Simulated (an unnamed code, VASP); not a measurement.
**Bi in VASP and in the unnamed code**

File INCAR:

```
SYSTEM = Bi
ALGO = Normal
EDIFF = 1E-7
ENCUT = 520
GGA = PS
ISIF = 2
ISMEAR = 0
IVDW = 12
LASPH = .TRUE.
LCHARG = .TRUE.
LELF = .TRUE.
LREAL = .FALSE.
LVHAR = .TRUE.
LWAVE = .FALSE.
NBANDS = 14
NELM = 80
PREC = Accurate
SIGMA = 0.15
```

The input KPOINTS:

```
k-points
0
G
  16 16 16
  0 0 0
```

File POSCAR:

```
Bi
1.0
   -1.9912038573      1.9912038573      1.7891976689
    1.9912038573     -1.9912038573      1.7891976689
    1.9912038573      1.9912038573     -1.7891976689
Bi
1
Direct
    0.0000000000      0.0000000000      0.0000000000
```

Input for the unnamed code:

```yaml
crystal:
  lattice:
    - [-1.9912038573, 1.9912038573, 1.7891976689]
    - [1.9912038573, -1.9912038573, 1.7891976689]
    - [1.9912038573, 1.9912038573, -1.7891976689]
  atoms:
    - { symbol: Bi, position: [0.0, 0.0, 0.0] }
basis:
  ecutwfc: 420
kpoints:
  mp_grid: { grid: [16, 16, 16] }
hamiltonian:
  xc: pbesol
  pseudopotentials: { kind: paw }
  dispersion: d3bj
scf:
  occupations: { method: gaussian, width: 0.15 }
output:
  forces: true
  stress: true
  eigenvalues: true
```

Change from the starting cell: strain +e along x and -e along y +0.0000, strain +e along z and -e/2 along x and y -0.0700.

Alike in both runs: task single point; functional PBEsol; dispersion D3(BJ); k mesh 16 × 16 × 16; occupations gaussian, width 0.15 eV; no spin polarisation.

|  | VASP | unnamed code |
| --- | --- | --- |
| version | VASP 6.6.1 | unnamed code |
| potentials or method | VASP PAW PBE potentials, release 64 (Bi_d) | scalar-relativistic, plane waves, PAW |
| plane-wave cutoff (eV) | 520 | 420 |
| valence electrons in the cell | 15 | 15 |

```tsv
	VASP	unnamed code	unnamed code less VASP
gap on the k mesh at the Fermi level (eV)	none	none	-
pressure (GPa)	0.6	0.7	+0.06
traceless stress, the component that is largest in VASP (GPa)	0.50	0.50	+0.007
```

VASP's potentials were made for PBE, not for PBEsol. A gap of «none» marks a metal or a gap that the smearing closes.

Neither program's run includes spin-orbit coupling.

Cost of the runs:

- unnamed code: 10 s of wall time on 1 thread of an Arm Neoverse N1, started by `dft run input.yaml --threads 1 --pin off --max-ram 2048MiB --backend cpu --events-out ev --progress --plain --runs-dir out`.

Each time is that of a single run on a shared host, so it is rough. A run may also have computed things that aren't shown. The unnamed code was a development build. These times show the scale of the cost.
